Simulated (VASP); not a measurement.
# V2O5 (P6mm) in VASP: relaxation of cell and atoms with PBE

Aim: the relaxation of cell and atoms of V2O5 with PBE.

Everything below comes from runs of VASP 6.6.1. Logs are shortened: lines on timing, memory, paths and dates and some standing lists are left out, and cuts for length are marked.

## 1. The cell of the first run

Symmetry: P6mm, No. 183, hexagonal system. Conventional cell: a = 5.908 Å, b = 5.908 Å, c = 4.713 Å, α = 90.00°, β = 90.00°, γ = 120.00°. Within 2.1 Å of V (site symmetry 3m) lie 4 O at 1.59 to 1.78 Å. Within 2.1 Å of O (site symmetry 3m) lie 1 V at 1.59 Å. Within 2.4 Å of O (site symmetry 2mm) lie 2 V at 1.78 Å.

The cell was generated, and may not be a known phase.

## 2. Relaxation of cell and atoms, PBE

Input file INCAR:

```
SYSTEM = V2O5
ALGO = Normal
EDIFF = 1E-6
EDIFFG = -0.01
ENCUT = 600
GGA = PE
IBRION = 2
ISIF = 3
ISMEAR = 0
LASPH = .True.
LCHARG = .False.
LREAL = .False.
LWAVE = .False.
NELM = 100
NSW = 100
PREC = Accurate
SIGMA = 0.02
```

Input file KPOINTS:

```
k-points
0
Gamma
  6 6 6
  0 0 0
```

Input file POSCAR:

```
V2O5
1.0
    5.9084696056      0.0000000000      0.0000000000
   -2.9542348028      5.1168847760      0.0000000000
    0.0000000000      0.0000000000      4.7133684144
V O
2 5
Direct
    0.3333333333      0.6666666667      0.5715564076
    0.6666666667      0.3333333333      0.5715564076
    0.3333333333      0.6666666667      0.9084718720
    0.0000000000      0.5000000000      0.4611553594
    0.5000000000      0.5000000000      0.4611553594
    0.5000000000      0.0000000000      0.4611553594
    0.6666666667      0.3333333333      0.9084718720
```

Potentials or basis: VASP PAW PBE potentials, release 64 (V_sv, O).

Launch:

```sh
$ cat potpaw_PBE.64/V_sv/POTCAR potpaw_PBE.64/O/POTCAR > POTCAR
$ mpirun -np 1 vasp_std > vasp.out
```

OUTCAR:

```text
SYSTEM = V2O5
   EDIFF = 1E-6
   EDIFFG = -0.01
   ENCUT = 600
   GGA = PE
   IBRION = 2
   ISIF = 3
   ISMEAR = 0
   LASPH = .True.
   LREAL = .False.
   NELM = 100
   NSW = 100
   PREC = Accurate

 ion  position               nearest neighbor table
   1  0.333  0.667  0.572-   3 1.59   4 1.78   6 1.78   5 1.78
   2  0.667  0.333  0.572-   7 1.59   4 1.78   6 1.78   5 1.78
   3  0.333  0.667  0.908-   1 1.59
   4  0.000  0.500  0.461-   1 1.78   2 1.78
   5  0.500  0.500  0.461-   1 1.78   2 1.78
   6  0.500  0.000  0.461-   1 1.78   2 1.78
   7  0.667  0.333  0.908-   2 1.59

  LATTYP: Found a hexagonal cell.
 ALAT       =     5.9084696056
 C/A-ratio  =     0.7977308388

  Lattice vectors:

 A1 = (   5.9084696056,   0.0000000000,   0.0000000000)
 A2 = (  -2.9542348028,   5.1168847760,   0.0000000000)
 A3 = (   0.0000000000,   0.0000000000,   4.7133684144)

Analysis of symmetry for initial positions (statically):
=====================================================================
 Subroutine PRICEL returns:
 Original cell was already a primitive cell.

 Routine SETGRP: Setting up the symmetry group for a
 hexagonal supercell.

 Subroutine GETGRP returns: Found 12 space group operations
 (whereof 12 operations were pure point group operations)
 out of a pool of 24 trial point group operations.

The static configuration has the point symmetry C_6v.

Analysis of symmetry for dynamics (positions and initial velocities):
=====================================================================
 Subroutine PRICEL returns:
 Original cell was already a primitive cell.

 Routine SETGRP: Setting up the symmetry group for a
 hexagonal supercell.

 Subroutine GETGRP returns: Found 12 space group operations
 (whereof 12 operations were pure point group operations)
 out of a pool of 24 trial point group operations.

The dynamic configuration has the point symmetry C_6v.

 Subroutine INISYM returns: Found 12 space group operations
 (whereof 12 operations are pure point group operations),
 and found     1 'primitive' translations

----------------------------------------------------------------------------------------

                                     Primitive cell

  volume of cell :     142.4991

  direct lattice vectors                    reciprocal lattice vectors
     5.908469606  0.000000000  0.000000000     0.169248565  0.097715704  0.000000000
    -2.954234803  5.116884776  0.000000000     0.000000000  0.195431409  0.000000000
     0.000000000  0.000000000  4.713368414     0.000000000  0.000000000  0.212162494

  length of vectors
     5.908469606  5.908469606  4.713368414     0.195431409  0.195431409  0.212162494

  position of ions in fractional coordinates (direct lattice)
     0.333333333  0.666666667  0.571556408
     0.666666667  0.333333333  0.571556408
     0.333333333  0.666666667  0.908471872
     0.000000000  0.500000000  0.461155359
     0.500000000  0.500000000  0.461155359
     0.500000000  0.000000000  0.461155359
     0.666666667  0.333333333  0.908471872

  ion indices of the primitive-cell ions
   primitive index   ion index
                 1           1
                 2           2
                 3           3
                 4           4
                 5           5
                 6           6
                 7           7

----------------------------------------------------------------------------------------

 KPOINTS: k-points

Automatic generation of k-mesh.
 Grid dimensions read from file:
 generate k-points for:    6    6    6

 Generating k-lattice:

  Cartesian coordinates                     Fractional coordinates (reciprocal lattice)
     0.028208094  0.016285951  0.000000000     0.166666667 -0.000000000  0.000000000
     0.000000000  0.032571901  0.000000000     0.000000000  0.166666667  0.000000000
     0.000000000  0.000000000  0.035360416     0.000000000  0.000000000  0.166666667

  Length of vectors
     0.032571901  0.032571901  0.035360416

  Shift w.r.t. Gamma in fractional coordinates (k-lattice)
     0.000000000  0.000000000  0.000000000

 Subroutine IBZKPT returns following result:
 ===========================================

 Found     28 irreducible k-points:

 Following reciprocal coordinates:
            Coordinates               Weight
  0.000000  0.000000  0.000000      1.000000
  0.166667  0.000000  0.000000      6.000000
  0.333333  0.000000  0.000000      6.000000
  0.500000  0.000000  0.000000      3.000000
  0.166667  0.166667  0.000000      6.000000
  0.333333  0.166667  0.000000     12.000000
[... 16 lines left out ...]
  0.166667  0.000000  0.500000      6.000000
  0.333333  0.000000  0.500000      6.000000
 [... further k-points ...]
   k-points           NKPTS =     28   k-points in BZ     NKDIM =     28   number of bands    NBANDS=     33
   number of dos      NEDOS =    301   number of ions     NIONS =      7
   total plane-waves  NPLWV =  92160
   dimension x,y,z NGX =    48 NGY =   48 NGZ =   40
   dimension x,y,z NGXF=    96 NGYF=   96 NGZF=   80
   ions per type =               2   5
   NGX,Y,Z   is equivalent  to a cutoff of  13.51, 13.51, 14.11 a.u.
   NGXF,Y,Z  is equivalent  to a cutoff of  27.01, 27.01, 28.22 a.u.
 SYSTEM =  V2O5
   PREC   = accura    normal or accurate (medium, high low for compatibility)
   ISTART =      0    job   : 0-new  1-cont  2-samecut
   ICHARG =      2    charge: 1-file 2-atom 10-const
   ISPIN  =      1    spin polarized calculation?
   LNONCOLLINEAR =      F non collinear calculations
   LSORBIT =      F    spin-orbit coupling
   LASPH  =      T    aspherical Exc in radial PAW
   ENCUT  =  600.0 eV  44.10 Ry    6.64 a.u.  11.80 11.80  9.41*2*pi/ulx,y,z
   NELM   =    100;   NELMIN=  2; NELMDL= -5     # of ELM steps
   EDIFF  = 0.1E-05   stopping-criterion for ELM
   LREAL  =      F    real-space projection
   EDIFFG = -.1E-01   stopping-criterion for IOM
   NSW    =    100    number of steps for IOM
   IBRION =      2    ionic relax: 0-MD 1-quasi-New 2-CG
   NFREE  =      1    steps in history (QN), initial steepest desc. (CG)
   ISIF   =      3    stress and relaxation
   ISYM   =      2    0-nonsym 1-usesym 2-fastsym
   POTIM  = 0.5000    time-step for ionic-motion
   TEBEG  =    0.0;   TEEND  =   0.0 temperature during run
   PSTRESS=    0.0 pullay stress
   NELECT =      56.0000    total number of electrons
   NUPDOWN=      -1.0000    fix difference up-down
   EMIN   =  10.00;   EMAX   =-10.00  energy-range for DOS
   EFERMI =   0.00;   METHOD = LEGACY
   ISMEAR =     0;   SIGMA  =   0.02  broadening in eV -4-tet -1-fermi 0-gaus
   EFERMI_NEDOS =   21; number of points for ismear=-14 and -15
   IALGO  =     38    algorithm
   IMIX   =      4    mixing-type and parameters
     AMIX     =   0.40;   BMIX     =  1.00
     AMIX_MAG =   1.60;   BMIX_MAG =  1.00
  volume/ion in A,a.u.               =      20.36       137.38
  Fermi-wavevector in a.u.,A,eV,Ry     =   1.199132  2.266030 19.564041  1.437916
  Thomas-Fermi vector in A             =   2.335002
   LORBIT       =      0    0 simple, 1 ext, 2 COOP (PROOUT), +10 PAW based schemes
   GGA     = PE    functional components
   LHFCALC =     F    Hartree Fock is set to
   AEXX    =    0.0000 exact exchange contribution
   IVDW    =     0    specifies the selected vdW correction
   LEPSILON=     F    determine dielectric tensor
   LRPA    =     F    only Hartree local field effects (RPA)
 conjugate gradient relaxation of ions
 non-spin polarized calculation
 Gauss-broadening in eV      SIGMA  =   0.02
  energy-cutoff  :      600.00
  volume of cell :      142.50
 maximum number of plane-waves:      4788
 NGX is ok and might be reduce to    48
   NGX = 23   NGY = 23   NGZ = 19

--------------------------------------- Ionic step        1  -------------------------------------------

 number of electron      55.9999995 magnetization

 Free energy of the ion-electron system (eV)
  ---------------------------------------------------
  ext. energy  EPLUGINS =         0.00000000
  ---------------------------------------------------
  free energy    TOTEN  =       -58.96623203 eV

  energy without entropy =      -58.96623203  energy(sigma->0) =      -58.96623203

------------------------ aborting loop because EDIFF is reached ----------------------------------------

  FORCE on cell =-STRESS in cart. coord.  units (eV):
  Direction    XX          YY          ZZ          XY          YZ          ZX
  --------------------------------------------------------------------------------------
  -------------------------------------------------------------------------------------
  Total        0.2868135      0.2868135      1.5161560      0.0000000     -0.0000000      0.0000000
  in kB        3.2247654      3.2247654     17.0467833      0.0000000     -0.0000000      0.0000000
  external PRESSURE =       7.8321047 kB  Pullay stress =       0.0000000 kB
[... 190 lines left out ...]
  energy  without entropy=      -58.9703140562  energy(sigma->0) =      -58.97031406

--------------------------------------- Ionic step        6  -------------------------------------------

 number of electron      55.9999999 magnetization

 Free energy of the ion-electron system (eV)
  ---------------------------------------------------
  ext. energy  EPLUGINS =         0.00000000
  ---------------------------------------------------
  free energy    TOTEN  =       -58.97045039 eV

  energy without entropy =      -58.97045039  energy(sigma->0) =      -58.97045039

 E-fermi :  -2.3880     XC(G=0):  -7.2041

 val. band max:       -2.5470347861   @ k =   0.5000   0.0000   0.5000
 cond. band min:       0.1091502003   @ k =   0.3333   0.3333   0.0000
 fundamental gap:      2.6561849863
 Fermi energy:        -2.3879950301

 k-point     1 :       0.0000    0.0000    0.0000
  band No.  band energies     occupation
      1     -66.0554      2.00000
      2     -66.0489      2.00000
      3     -40.0734      2.00000
      4     -40.0633      2.00000
      5     -40.0005      2.00000
      6     -40.0005      2.00000
[... 853 lines left out ...]
     32       1.6858      0.00000
     33       1.8718      0.00000

 [... further k-points ...]

------------------------ aborting loop because EDIFF is reached ----------------------------------------

  FORCE on cell =-STRESS in cart. coord.  units (eV):
  Direction    XX          YY          ZZ          XY          YZ          ZX
  --------------------------------------------------------------------------------------
  -------------------------------------------------------------------------------------
  Total       -0.0011910     -0.0011910     -0.0111912      0.0000000      0.0000000      0.0000000
  in kB       -0.0133392     -0.0133392     -0.1253473      0.0000000      0.0000000      0.0000000
  external PRESSURE =      -0.0506753 kB  Pullay stress =       0.0000000 kB
[... 22 lines left out ...]
  FREE ENERGIE OF THE ION-ELECTRON SYSTEM (eV)
  ---------------------------------------------------
  free  energy   TOTEN  =       -58.9704503903 eV

  energy  without entropy=      -58.9704503903  energy(sigma->0) =      -58.97045039

 reached required accuracy - stopping structural energy minimisation
```

Run time: 9.9 min. Hardware: 1 thread of AMD EPYC 7R13 (Zen 3), shared host; peak memory 0.35 GiB.

What came out:

| Quantity | Value |
| --- | --- |
| Free energy | -58.9705 eV |
| Relaxed volume | 20.44 Å³/atom |
| Relaxed cell | a = 5.914 Å, b = 5.914 Å, c = 4.722 Å, α = 90.00°, β = 90.00°, γ = 120.00° |
| Space group after relaxing (to 0.1 Å) | P6mm (No. 183) |
| Energy gained by relaxing | 0.6 meV/atom |
| Ionic steps | 6 |
| Pressure after relaxing | 0.0 GPa |
| Largest force after relaxing | 0.004 eV/Å |
| Band gap on the k mesh | 2.66 eV (least direct gap 2.81 eV) |

Forces on the atoms (eV/Å):
```
V    0.000  0.000  0.004
V    0.000  0.000  0.004
O    0.000  0.000 -0.003
O    0.000  0.000 -0.001
O    0.000  0.000 -0.001
O    0.000  0.000 -0.001
O    0.000  0.000 -0.003
```

The path:
```tsv
step	energy change (eV)	largest force (eV/Å)	pressure (GPa)	volume (Å³)
1	0.0000	0.4501	0.78	142.50
2	0.1066	2.1217	-2.78	144.56
3	-0.0040	0.0558	0.16	142.81
4	-0.0040	0.0408	0.19	142.80
5	-0.0041	0.0265	-0.14	143.25
6	-0.0042	0.0040	-0.01	143.05
```

Final structure:
```
V O
1.0
     5.91442    0.00000    0.00000
    -2.95721    5.12204    0.00000
     0.00000    0.00000    4.72192
V O
2 5
Direct
  0.33333 0.66667 0.57106
  0.66667 0.33333 0.57106
  0.33333 0.66667 0.90924
  0.00000 0.50000 0.46098
  0.50000 0.50000 0.46098
  0.50000 0.00000 0.46098
  0.66667 0.33333 0.90924
```

Levels at points of the mesh, in eV from the valence-band top:
```
           k point  band 25  band 26  band 27  band 28  band 29  band 30  band 31  band 32
(0.00, 0.00, 0.00)    -0.91    -0.72    -0.72    -0.32     3.25     3.25     4.13     4.13
(0.50, 0.00, 0.00)    -0.86    -0.78    -0.70    -0.36     2.77     3.36     4.01     4.14
(0.00, 0.00, 0.50)    -0.69    -0.31    -0.24    -0.24     3.27     3.27     4.13     4.13
(0.50, 0.00, 0.50)    -0.65    -0.31    -0.15     0.00     2.92     3.46     4.05     4.25
```
